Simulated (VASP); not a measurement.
TiO:

```
Ti O
1.0
     0.00000    2.46929    2.46929
     2.46929    0.00000    2.46929
     2.46929    2.46929    0.00000
Ti O
1 1
Direct
  0.00000 0.00000 0.00000
  0.25000 0.25000 0.25000
```

Base run:

```yaml
Program: VASP 6.6.1
Functional: LDA
Potentials_or_basis: VASP PAW LDA potentials, release 64 (Ti_sv, O)
Cutoff: 600 eV
k_mesh: 7 × 7 × 7
Occupations: gaussian, width 0.05 eV
Spin: collinear spin
Starting_moments: "[1.0, 0.0] μB"
Fixed_moment: 1 μB
Hubbard_terms: Ti d U = 5.0 eV
```

Its results: pressure -22.6 GPa; site moments Ti +0.79; O -0.01 μB.

**Question.** The run is repeated on the same cell with these changes: fixed moment from 1 μB to 2 μB; moments at the start from [1.0, 0.0] to [1.53, -0.01]. What comes out?

**Answer.** Pressure -6.9 GPa; site moments Ti +1.65; O -0.02 μB.

Caveats: the cell stands under tension; the total moment is fixed, so each spin has its own Fermi level and the state may be an excited one.

Timing: of two timed runs behind this (LDA+U single point; inputs of 2 atoms), the shorter needed 31 s of wall time and the longer 66 s, on one MPI rank of Intel Xeon (Emerald Rapids) or Intel Xeon 8481C. Launch command: `mpirun -np 1 vasp_std > vasp.out`. The hosts were shared, so the times are rough.
